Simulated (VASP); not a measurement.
# BP in VASP: notebook, part 2 of 2

VASP 6.6.1. Earlier steps stand in the parts before.

## 4. Single point, PBE+D3(BJ) (layers slid over each other)

INCAR

```
SYSTEM = BP
ALGO     = Normal         ! electronic algorithm
DIPOL    = 0.5 0.5 0.365
EDIFF    = 1E-6           ! SCF threshold, eV
ENCUT    = 420            ! plane-wave cutoff, eV
GGA      = PE             ! functional
GGA_COMPAT= .False.      
IDIPOL   = 3            
ISIF     = 2              ! what is computed and relaxed
ISMEAR   = 0              ! smearing method
IVDW     = 12             ! dispersion correction
LASPH    = .True.         ! aspherical terms in the spheres
LCHARG   = .True.         ! write CHGCAR
LDIPOL   = .True.       
LELF     = .True.         ! ELF
LREAL    = .False.        ! projectors in reciprocal space
LVACPOTAV= .True.       
LVHAR    = .True.       
LWAVE    = .False.        ! write WAVECAR
NBANDS   = 16             ! bands
NELM     = 120            ! most SCF steps
NELMDL   = -8           
PREC     = Accurate       ! precision mode
SIGMA    = 0.05           ! smearing width, eV
```

KPOINTS

```
k-points
0
Gamma
  9 9 1
  0 0 0
```

POSCAR

```
BP
1.0
    3.2059829824      0.0000000000      0.0000000000
   -1.6029914912      2.7764627069      0.0000000000
    0.0000000000      0.0000000000     17.5000000000
B P
2 2
Direct
    0.3333333333      0.6666666667      0.2571428571
    1.1111111111     -0.1111111111      0.4731428571
    0.6666666667      0.3333333333      0.2571428571
    0.7777777778      0.2222222222      0.4731428571
```

Potentials or basis: VASP PAW PBE potentials, release 64 (B, P).

Started as:

```
$ cat potpaw_PBE.64/B/POTCAR potpaw_PBE.64/P/POTCAR > POTCAR
$ mpirun -np 1 vasp_std > vasp.out
```

OUTCAR:

```text
SYSTEM = BP
   EDIFF = 1E-6
   ENCUT = 420
   GGA = PE
   ISIF = 2
   ISMEAR = 0
   IVDW = 12
   LASPH = .True.
   LREAL = .False.
   NELM = 120
   NELMDL = -8
   PREC = Accurate
 IVDW          = 12

 ion  position               nearest neighbor table
   1  0.333  0.667  0.257-   3 1.85   3 1.85   3 1.85
   2  0.111  0.889  0.473-   4 1.85   4 1.85   4 1.85
   3  0.667  0.333  0.257-   1 1.85   1 1.85   1 1.85
   4  0.778  0.222  0.473-   2 1.85   2 1.85   2 1.85

[... 666 lines left out ...]
  Direction    XX          YY          ZZ          XY          YZ          ZX
  --------------------------------------------------------------------------------------
  -------------------------------------------------------------------------------------
  Total      -0.38228    -0.31217    -0.04156     0.06072    -0.03261     0.05649
  in kB      -3.93193    -3.21082    -0.42741     0.62450    -0.33545     0.58102
  external pressure =       -2.52 kB  Pullay stress =        0.00 kB

 VOLUME and BASIS-vectors are now :
 -----------------------------------------------------------------------------
  energy-cutoff  :      420.00
  volume of cell :      155.77
      direct lattice vectors                 reciprocal lattice vectors
     3.205982982  0.000000000  0.000000000     0.311916815  0.180085257  0.000000000
    -1.602991491  2.776462707  0.000000000     0.000000000  0.360170514  0.000000000
     0.000000000  0.000000000 17.500000000     0.000000000  0.000000000  0.057142857

 POSITION                                       TOTAL-FORCE (eV/Angst)
 -----------------------------------------------------------------------------------
     -0.00000      1.85098      4.50000         0.017588     -0.010154     -0.011981
     -1.06866      2.46797      8.28000        -0.017588      0.010154      0.011981
      1.60299      0.92549      4.50000        -0.032523      0.018777      0.018493
      2.13732      0.61699      8.28000         0.032523     -0.018777     -0.018493
 -----------------------------------------------------------------------------------
    total drift:                               -0.000001      0.000000     -0.000020

  FREE ENERGIE OF THE ION-ELECTRON SYSTEM (eV)
  ---------------------------------------------------
  free  energy   TOTEN  =       -24.9966814438 eV

  energy  without entropy=      -24.9966814367  energy(sigma->0) =      -24.99668144

 vacuum level on the upper side and lower side of the slab         3.693         3.693
```

OSZICAR:

```text
N       E                     dE             d eps       ncg     rms          rms(c)
DAV:   1     0.716682963458E+02    0.71668E+02   -0.49406E+03   800   0.638E+02
DAV:   2    -0.190797101772E+02   -0.90748E+02   -0.81045E+02  1128   0.138E+02
DAV:   3    -0.258768903099E+02   -0.67972E+01   -0.67251E+01  1048   0.430E+01
DAV:   4    -0.260087709977E+02   -0.13188E+00   -0.13152E+00  1120   0.703E+00
[... 15 lines left out ...]
DAV:  20    -0.243079707132E+02   -0.57553E-04   -0.54464E-06  1056   0.102E-02    0.110E-02
DAV:  21    -0.243079807114E+02   -0.99982E-05   -0.79948E-07   968   0.401E-03    0.111E-03
DAV:  22    -0.243079888475E+02   -0.81361E-05   -0.53997E-07   888   0.222E-03    0.202E-03
DAV:  23    -0.243079901687E+02   -0.13212E-05   -0.53514E-08   808   0.877E-04    0.652E-04
DAV:  24    -0.243079904791E+02   -0.31037E-06   -0.18929E-08   816   0.535E-04
   1 F= -.24996681E+02 E0= -.24996681E+02  d E =-.714033E-08
```

stdout:

```text
POSCAR found type information on POSCAR B P
 POSCAR found :  2 types and       4 ions
 scaLAPACK will be used
 LDA part: xc-table for (Slater+PW92), standard interpolation
 POSCAR, INCAR and KPOINTS ok, starting setup
 FFT: planning ... GRIDC
 FFT: planning ... GRID_SOFT
 FFT: planning ... GRID
 WAVECAR not read
 entering main loop
 -----------------------------------------------------------------------------
|                                                                             |
|           W    W    AA    RRRRR   N    N  II  N    N   GGGG   !!!           |
|           W    W   A  A   R    R  NN   N  II  NN   N  G    G  !!!           |
|           W    W  A    A  R    R  N N  N  II  N N  N  G       !!!           |
|           W WW W  AAAAAA  RRRRR   N  N N  II  N  N N  G  GGG   !            |
|           WW  WW  A    A  R   R   N   NN  II  N   NN  G    G                |
|           W    W  A    A  R    R  N    N  II  N    N   GGGG   !!!           |
|                                                                             |
|     Did not find any points to average over, which means that no vacuum     |
|     field-free region was found. Please increase the size of  your cell     |
|     in the dimension of the dipole correction to obtain accurate            |
|     workfunction values.                                                    |
|                                                                             |
 -----------------------------------------------------------------------------
```

It took 73 s on 1 thread of Intel Xeon 8481C, shared host; peak memory 0.26 GiB.

What came out:

| Item | Value |
| --- | --- |
| Free energy | -24.9967 eV |
| Largest force | 0.042 eV/Å |
| Band gap on the k mesh | 0.35 eV |
| Dispersion energy per atom | -0.172 eV |

Forces in eV/Å, atoms in the order of the input:
```
B    0.018 -0.010 -0.012
B   -0.018  0.010  0.012
P   -0.033  0.019  0.018
P    0.033 -0.019 -0.018
```

Caveat: the cell differs from its parent crystal (layers slid over each other); semilocal functionals underestimate gaps, and a narrow one can read as zero.

## 5. Single point, PBE+D3(BJ) (layers slid over each other)

INCAR

```
SYSTEM = BP
ALGO     = Normal         ! electronic algorithm
DIPOL    = 0.5 0.5 0.342
EDIFF    = 1E-6           ! SCF threshold, eV
ENCUT    = 420            ! plane-wave cutoff, eV
GGA      = PE             ! functional
GGA_COMPAT= .FALSE.      
IDIPOL   = 3            
ISIF     = 2              ! what is computed and relaxed
ISMEAR   = 0              ! smearing method
IVDW     = 12             ! dispersion correction
LASPH    = .TRUE.         ! aspherical terms in the spheres
LCHARG   = .FALSE.        ! write CHGCAR
LDIPOL   = .TRUE.       
LREAL    = .FALSE.        ! projectors in reciprocal space
LWAVE    = .FALSE.        ! write WAVECAR
NBANDS   = 16             ! bands
NELM     = 120            ! most SCF steps
NELMDL   = -8           
PREC     = Accurate       ! precision mode
SIGMA    = 0.05           ! smearing width, eV
```

KPOINTS

```
k-points
0
G
  9 9 1
  0 0 0
```

POSCAR

```
BP
1.0
    3.2059829824      0.0000000000      0.0000000000
   -1.6029914912      2.7764627069      0.0000000000
    0.0000000000      0.0000000000     17.5000000000
B P
2 2
Direct
    0.3333333333      0.6666666667      0.2571428571
    0.8888888889      0.1111111111      0.4274285714
    0.6666666667      0.3333333333      0.2571428571
    0.5555555556      0.4444444444      0.4274285714
```

Started as:

```
$ cat potpaw_PBE.64/B/POTCAR potpaw_PBE.64/P/POTCAR > POTCAR
$ mpirun -np 1 vasp_std > vasp.out
```

It took 40 s on 1 thread of Intel Xeon 8481C, shared host; peak memory 0.26 GiB.

Results (log left out):

| Quantity | Value |
| --- | --- |
| Free energy | -24.7647 eV |
| Largest force | 0.398 eV/Å |
| Band gap on the k mesh | 0.24 eV (least direct gap 0.27 eV) |
| Dispersion energy per atom | -0.202 eV |

Forces on the atoms (eV/Å):
```
B   -0.078  0.045 -0.388
B    0.078 -0.045  0.388
P   -0.006  0.003 -0.395
P    0.006 -0.003  0.395
```

Levels at points of the mesh, in eV from the valence-band top:
```csv
k point,band 6,band 7,band 8,band 9,band 10,band 11
"(0.00, 0.00, 0.00)",-2.14,-2.08,-2.03,3.59,3.99,4.03
```

Caveat: the cell differs from its parent crystal (layers slid over each other); semilocal functionals underestimate gaps, and a narrow one can read as zero.

## 6. Summary

| cell | gap on the mesh (eV) | largest force (eV/Å) |
| --- | --- | --- |
| as given, atomic positions A | 0.83 | 0.05 |
| as given, atomic positions B | 0.58 | 0.05 |
| as given, atomic positions C | 0.35 | 0.04 |
| as given, atomic positions D | 0.24 | 0.40 |

Alike in all rows: task single point; level PBE+D3(BJ); potentials or basis VASP PAW PBE potentials, release 64 (B, P); no spin polarisation; k mesh 9 × 9 × 1; cutoff (eV) 420; smearing gaussian 0.05 eV.

Caveats: semilocal functionals underestimate gaps, and a narrow one can read as zero (at least some runs).

Absolute energies hang on the potentials; compare differences alone.
